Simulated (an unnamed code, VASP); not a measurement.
# Two plane-wave programs on Ti3C2

```xyz
10
Lattice="-3.0421 0.0000 0.0000 -1.5210 -2.6345 0.0000 0.0000 0.0000 20.9846" Properties=species:S:1:pos:R:3 pbc="T T T"
Ti   -1.5210   -0.8782    8.8978
Ti   -3.0421   -1.7564    1.4054
Ti   -3.0421   -1.7564   13.5792
Ti   -1.5210   -0.8782    6.0869
Ti    0.0000    0.0000   11.2385
Ti    0.0000    0.0000    3.7462
C    -3.0421   -1.7564    9.9555
C    -1.5210   -0.8782    2.4632
C    -3.0421   -1.7564    5.0291
C    -1.5210   -0.8782   12.5215
```

Alike in both runs: task single point; functional PBEsol; k mesh 15 × 15 × 3; occupations gaussian, width 0.15 eV; no spin polarisation.

|  | VASP | unnamed code |
| --- | --- | --- |
| version | VASP 6.6.1 | unnamed code |
| potentials or method | VASP PAW PBE potentials, release 64 (Ti_sv, C) | scalar-relativistic, plane waves, PAW |
| plane-wave cutoff (eV) | 520 | 420 |
| valence electrons in the cell | 88 | 88 |

VASP gave:

- gap on the k mesh at the Fermi level (eV): none
- rms of the force components (eV/Å): 0.136

Which values does the unnamed code return?

gap on the k mesh at the Fermi level (eV): none; rms of the force components (eV/Å): 0.140.

VASP's potentials were made for PBE, not for PBEsol. Atom by atom the forces differ by 0.007 eV/Å (rms over components). A gap of «none» marks a metal or a gap that the smearing closes.

Run times:

- unnamed code: 32 s of wall time on 2 threads of an AMD EPYC 7R43 (Zen 3), started by `dft run input.yaml --threads 2 --pin off --max-ram 5120MiB --backend cpu --events-out ev --progress --plain --runs-dir out`.

Each time is that of a single run on a host shared with other jobs, which can slow it. A time includes anything else that the run computed. The unnamed code was a development build.
